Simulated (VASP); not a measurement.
A run of VASP 6.6.1 is set up as follows.

Contents of INCAR:

```
SYSTEM = MgBe3S4
ALGO     = Normal         ! electronic algorithm
EDIFF    = 1E-7           ! SCF threshold, eV
EDIFFG   = -0.005         ! ionic threshold
ENCUT    = 600            ! plane-wave cutoff, eV
GGA      = PE             ! functional
GGA_COMPAT= .False.      
IBRION   = 2              ! ionic algorithm
ISIF     = 3              ! what is computed and relaxed
ISMEAR   = -1             ! smearing method
LASPH    = .True.         ! aspherical terms in the spheres
LCHARG   = .False.        ! write CHGCAR
LREAL    = .False.        ! projectors in reciprocal space
LWAVE    = .False.        ! write WAVECAR
NELM     = 120            ! most SCF steps
NELMIN   = 4            
NSW      = 80             ! ionic steps
PREC     = Accurate       ! precision mode
SIGMA    = 0.02           ! smearing width, eV
```

KPOINTS

```
k-points
0
Gamma
  6 6 6
  0 0 0
```

The input POSCAR:

```
MgBe3S4
1.0
    4.6782692312      0.0000000000      0.0000000000
    0.0000000000      4.6782692312      0.0000000000
    0.0000000000      0.0000000000      4.6782692312
Be S Mg
3 4 1
Direct
    0.5000000000      0.0000000000      0.0000000000
    0.0000000000      0.5000000000      0.0000000000
    0.0000000000      0.0000000000      0.5000000000
    0.7500000000      0.2500000000      0.2500000000
    0.2500000000      0.7500000000      0.2500000000
    0.2500000000      0.2500000000      0.7500000000
    0.7500000000      0.7500000000      0.7500000000
    0.5000000000      0.5000000000      0.5000000000
```

Potentials or basis: VASP PAW PBE potentials, release 64 (Be, S, Mg).

Command:

```sh
$ cat potpaw_PBE.64/Be/POTCAR potpaw_PBE.64/S/POTCAR potpaw_PBE.64/Mg/POTCAR > POTCAR
$ mpirun -np 1 vasp_std > vasp.out
```

Problem. What does it give for the space group after relaxing (to 0.1 Å)?

Solution. P-43m (No. 215).

Problem. Predict the band gap on the k mesh.

Solution. 3.24 eV.

Final structure:
```yaml
crystal:
  lattice:
    - [5.09153, 0.00000, 0.00000]
    - [0.00000, 5.09153, 0.00000]
    - [0.00000, 0.00000, 5.09153]
  atoms:
    - { symbol: Be, position: [0.50000, 0.00000, 0.00000] }
    - { symbol: Be, position: [0.00000, 0.50000, 0.00000] }
    - { symbol: Be, position: [0.00000, 0.00000, 0.50000] }
    - { symbol: S, position: [0.76841, 0.23159, 0.23159] }
    - { symbol: S, position: [0.23159, 0.76841, 0.23159] }
    - { symbol: S, position: [0.23159, 0.23159, 0.76841] }
    - { symbol: S, position: [0.76841, 0.76841, 0.76841] }
    - { symbol: Mg, position: [0.50000, 0.50000, 0.50000] }
```

 A k mesh can miss the band edges.

Time and hardware: the PBE cell relaxation behind this (8 atoms in its input) took 1.8 min on one MPI rank of Intel Xeon 6975P-C (Granite Rapids). The host was shared, so the time is rough.
